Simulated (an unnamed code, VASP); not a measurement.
This is a calculation of Cu for the unnamed code.

File input.yaml:

```yaml
crystal:
  lattice:
    - [0.0, 1.7706018915, 1.7706018915]
    - [1.7706018915, 0.0, 1.7706018915]
    - [1.7706018915, 1.7706018915, 0.0]
  atoms:
    - { symbol: Cu, position: [0.0, 0.0, 0.0] }
hamiltonian:
  xc: pbe
  pseudopotentials: { kind: paw }
  dispersion: d3bj
kpoints:
  mp_grid: { grid: [13, 13, 13] }
scf:
  occupations: { method: fermi_dirac, width: 0.05 }
output:
  forces: true
  stress: true
  eigenvalues: true
```

Potentials or basis: unnamed-code PAW.

Run with:

```sh
$ dft run input.yaml --threads 2 --pin off --max-ram 5120MiB --backend cpu --events-out ev --progress --plain --runs-dir out
```

Question: Set up the same calculation for VASP 6.6.1. Potentials there: VASP PAW PBE potentials, release 64 (Cu_sv_GW).

Answer: As run (the cutoff follows the program's own potentials):

Contents of INCAR:

```
SYSTEM = Cu
  ALGO = Normal
  EDIFF = 1E-6
  ENCUT = 820
  GGA = PE
  GGA_COMPAT = .False.
  ISIF = 2
  ISMEAR = -1
  IVDW = 12
  LASPH = .True.
  LCHARG = .True.
  LELF = .True.
  LREAL = .False.
  LVHAR = .True.
  LWAVE = .False.
  NBANDS = 16
  NELM = 120
  PREC = Accurate
  SIGMA = 0.05
```

File KPOINTS:

```
k-points
0
Gamma
  13 13 13
  0 0 0
```

File POSCAR:

```
Cu
1.0
    0.0000000000      1.7706018915      1.7706018915
    1.7706018915      0.0000000000      1.7706018915
    1.7706018915      1.7706018915      0.0000000000
Cu
1
Direct
    0.0000000000      0.0000000000      0.0000000000
```

Potentials or basis: VASP PAW PBE potentials, release 64 (Cu_sv_GW).

Run with:

```bash
$ cat potpaw_PBE.64/Cu_sv_GW/POTCAR > POTCAR
$ mpirun -np 1 vasp_std > vasp.out
```

Both were run:

|  | VASP | unnamed code | unnamed code less VASP |
| --- | --- | --- | --- |
| gap on the k mesh at the Fermi level (eV) | none | none | - |
| pressure (GPa) | 1.7 | 3.2 | +1.47 |

A gap of «none» marks a metal or a gap that the smearing closes.

Time and hardware:

|  | unnamed code | VASP |
| --- | --- | --- |
| wall time | 0.52 s | not given |
| run on | 2 threads | 1 core |
| processor | Arm Neoverse V2 | Intel Xeon Platinum 8259CL (Skylake/Cascade Lake) |
| launch command | `dft run input.yaml --threads 2 --pin off --max-ram 5120MiB --backend cpu --events-out ev --progress --plain --runs-dir out` | `mpirun -np 1 vasp_std > vasp.out` |

Each run was timed once on a host shared with other jobs, which can slow it. A run may also have computed things that aren't shown. The unnamed code was a development build. These times show the scale of the cost.
